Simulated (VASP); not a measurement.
Input of a VASP 6.6.1 run:

Contents of INCAR:

```
SYSTEM = BeCd3O4
PREC     = Accurate       ! precision mode
ENCUT    = 700            ! plane-wave cutoff, eV
EDIFF    = 1E-6           ! SCF threshold, eV
ISMEAR   = 0              ! smearing method
SIGMA    = 0.2            ! smearing width, eV
LREAL    = .False.        ! projectors in reciprocal space
LASPH    = .True.         ! aspherical terms in the spheres
NELM     = 120            ! most SCF steps
ALGO     = Normal         ! electronic algorithm
ISIF     = 2              ! what is computed and relaxed
LWAVE    = .False.        ! write WAVECAR
LCHARG   = .True.         ! write CHGCAR
GGA      = PE             ! functional
LELF     = .True.         ! ELF
LVHAR    = .True.       
NBANDS   = 53             ! bands
GGA_COMPAT= .False.
```

Contents of KPOINTS:

```
Automatic mesh
0
Gamma
  4 4 4
  0 0 0
```

Contents of POSCAR:

```
BeCd3O4
1.0
    4.7764348373     -0.0001941177     -0.0001968325
   -0.0001822633      4.7786983985     -0.0000483615
   -0.0001920788     -0.0000553881      4.7774092623
Be Cd O
1 3 4
Direct
   -0.0000140021      0.0000061766      0.0000003152
   -0.0000089164      0.4999802631      0.4999913043
    0.5000044158      0.4999827508     -0.0000435664
    0.5000102522     -0.0000380522      0.4999836842
    0.7949770988      0.7949549941      0.2050399976
    0.7949736695      0.2050585691      0.7949752787
    0.2050167195      0.7949723652      0.7949847544
    0.2050407627      0.2050829332      0.2050682319
```

Potentials or basis: VASP PAW PBE potentials, release 64 (Be, Cd_sv_GW, O).

Run with:

```console
$ cat potpaw_PBE.64/Be/POTCAR potpaw_PBE.64/Cd_sv_GW/POTCAR potpaw_PBE.64/O/POTCAR > POTCAR
$ mpirun -np 1 vasp_std > vasp.out
```

Problem. What does it give for the largest force?

Solution. 0.004 eV/Å.

Problem. What does it give for the band gap on the k mesh?

Solution. 0.02 eV (least direct gap 0.58 eV).

Problem. Estimate the pressure.

Solution. -0.1 GPa.

Forces in eV/Å, atoms in the order of the input:
```
Be   0.001  0.000  0.001
Cd   0.000  0.001  0.000
Cd  -0.001  0.001  0.000
Cd  -0.001  0.000  0.000
O   -0.002 -0.002  0.002
O   -0.002  0.002 -0.003
O    0.003 -0.002 -0.003
O    0.002  0.001  0.001
```

Caveat: the smearing spreads over this small gap; semilocal functionals underestimate gaps, and a narrow one can read as zero. A k mesh can miss the band edges.

Cost: the PBE single point behind this (8 atoms in its input) needed 10 min of wall time on one MPI rank of AMD EPYC 7R43 (Zen 3). The host was shared with other jobs, which can slow a run.
